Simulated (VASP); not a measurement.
# K (Im-3m) in VASP: notebook, part 2 of 2

VASP 6.6.1.

## 3. Relaxation of cell and atoms, PBEsol

Contents of INCAR:

```
SYSTEM = K
PREC     = Accurate       ! precision mode
ENCUT    = 500            ! plane-wave cutoff, eV
EDIFF    = 1E-7           ! SCF threshold, eV
ISMEAR   = 1              ! smearing method
SIGMA    = 0.05           ! smearing width, eV
LREAL    = .FALSE.        ! projectors in reciprocal space
LASPH    = .TRUE.         ! aspherical terms in the spheres
NELM     = 120            ! most SCF steps
ALGO     = Normal         ! electronic algorithm
ISIF     = 3              ! what is computed and relaxed
LWAVE    = .FALSE.        ! write WAVECAR
LCHARG   = .FALSE.        ! write CHGCAR
GGA      = PS             ! functional
IBRION   = 2              ! ionic algorithm
NSW      = 80             ! ionic steps
EDIFFG   = -0.01          ! ionic threshold
GGA_COMPAT= .FALSE.      
NELMIN   = 4
```

Contents of KPOINTS:

```
Automatic mesh
0
G
  6 6 6
  0 0 0
```

Contents of POSCAR:

```
K
1.0
    4.5249830354     -0.0000000251     -0.0000000434
   -1.5083276549      4.2661949272     -0.0000000434
   -1.5083276549     -2.1330974009      3.6946332206
K
1
Direct
    0.0000000000      0.0000000000      0.0000000000
```

Potentials or basis: VASP PAW PBE potentials, release 64 (K_sv).

Run with:

```console
cat potpaw_PBE.64/K_sv/POTCAR > POTCAR
mpirun -np 1 vasp_std > vasp.out
```

OUTCAR:

```text
SYSTEM = K
   PREC = Accurate
   ENCUT = 500
   EDIFF = 1E-7
   ISMEAR = 1
   LREAL = .FALSE.
   LASPH = .TRUE.
   NELM = 120
   ISIF = 3
   GGA = PS
   IBRION = 2
   NSW = 80
   EDIFFG = -0.01
   NELMIN = 4

 ion  position               nearest neighbor table
   1  0.000  0.000  0.000-

  LATTYP: Found a body centered cubic cell.
 ALAT       =     5.2250003472

  Lattice vectors:

 A1 = (   4.5249830354,  -0.0000000251,  -0.0000000434)
 A2 = (  -1.5083276549,   4.2661949272,  -0.0000000434)
 A3 = (  -1.5083276549,  -2.1330974009,   3.6946332206)

Analysis of symmetry for initial positions (statically):
=====================================================================
 Subroutine PRICEL returns:
 Original cell was already a primitive cell.

 Routine SETGRP: Setting up the symmetry group for a
 body centered cubic supercell.

 Subroutine GETGRP returns: Found 48 space group operations
 (whereof 48 operations were pure point group operations)
 out of a pool of 48 trial point group operations.

The static configuration has the point symmetry O_h .

[... 155 lines left out ...]
 fundamental gap:      0.2808041783
 Fermi energy:        -0.0726846548

 k-point     1 :       0.0000    0.0000    0.0000
  band No.  band energies     occupation
      1     -32.0735      2.00000
      2     -15.5810      2.00000
      3     -15.5810      2.00000
      4     -15.5810      2.00000
      5      -2.3031      2.00000
      6       4.2252      0.00000
      7       4.2252      0.00000
      8       4.2252      0.00000
[... 155 lines left out ...]
 k-point    16 :       0.5000    0.5000    0.5000
  band No.  band energies     occupation
      1     -32.0648      2.00000
      2     -15.6361      2.00000
      3     -15.6361      2.00000
      4     -15.6361      2.00000
      5       1.5597      0.00000
      6       1.5597      0.00000
      7       3.4493      0.00000
      8       3.4493      0.00000

------------------------ aborting loop because EDIFF is reached ----------------------------------------

  FORCE on cell =-STRESS in cart. coord.  units (eV):
  Direction    XX          YY          ZZ          XY          YZ          ZX
  --------------------------------------------------------------------------------------
  -------------------------------------------------------------------------------------
  Total       -0.0006453     -0.0006453     -0.0006453      0.0000000     -0.0000000      0.0000000
  in kB       -0.0144948     -0.0144948     -0.0144948      0.0000000     -0.0000000      0.0000000
  external PRESSURE =      -0.0144948 kB  Pullay stress =       0.0000000 kB

 VOLUME and BASIS-vectors are now :
 -----------------------------------------------------------------------------
  energy-cutoff  :      500.00
  volume of cell :       71.32
      direct lattice vectors                 reciprocal lattice vectors
     4.524983035 -0.000000025 -0.000000043     0.220995305  0.078133640  0.135331429
    -1.508327655  4.266194927 -0.000000043     0.000000003  0.234400919  0.135331429
    -1.508327655 -2.133097401  3.694633221     0.000000003  0.000000004  0.270662865

 POSITION                                       TOTAL-FORCE (eV/Angst)
 -----------------------------------------------------------------------------------
      0.00000      0.00000      0.00000        -0.000000      0.000000      0.000000
 -----------------------------------------------------------------------------------
    total drift:                                0.000000      0.000000     -0.000000

  FREE ENERGIE OF THE ION-ELECTRON SYSTEM (eV)
  ---------------------------------------------------
  free  energy   TOTEN  =        -1.1092400215 eV

  energy  without entropy=       -1.1061569992  energy(sigma->0) =       -1.10821235

 reached required accuracy - stopping structural energy minimisation
```

CONTCAR:

```text
K
   1.00000000000000
     4.5249830354000000   -0.0000000251000000   -0.0000000434000000
    -1.5083276549000000    4.2661949271999999   -0.0000000434000000
    -1.5083276549000000   -2.1330974009000001    3.6946332206000001
  K
     1
Direct
     0.0000000000000000    0.0000000000000000    0.0000000000000000

  0.00000000E+00  0.00000000E+00  0.00000000E+00
```

Run time: 6 s. Hardware: 1 thread of Intel Xeon 8481C, shared host; peak memory 0.19 GiB.

What came out:

```
Free energy             : -1.1092 eV
Pressure after relaxing : 0.0 GPa
Band gap on the k mesh  : zero (an odd number of electrons rules out a gap without spin polarisation)
```

Final structure:
```
K
1.0
     4.52498    0.00000    0.00000
    -1.50833    4.26619    0.00000
    -1.50833   -2.13310    3.69463
K
1
Direct
  0.00000 0.00000 0.00000
```

Levels at points of the mesh, in eV from the Fermi level:
```tsv
k point	band 2	band 3	band 4	band 5	band 6	band 7
(0.00, 0.00, 0.00)	-15.51	-15.51	-15.51	-2.23	4.30	4.30
(0.50, 0.00, 0.00)	-15.58	-15.53	-15.51	0.41	0.67	3.15
(0.50, 0.50, 0.50)	-15.56	-15.56	-15.56	1.63	1.63	3.52
```

Caveat: the PAW data sets were made with another functional, which shifts forces and pressure a little.

The gap in the log of VASP goes by the Fermi energy; the results here count the filled bands.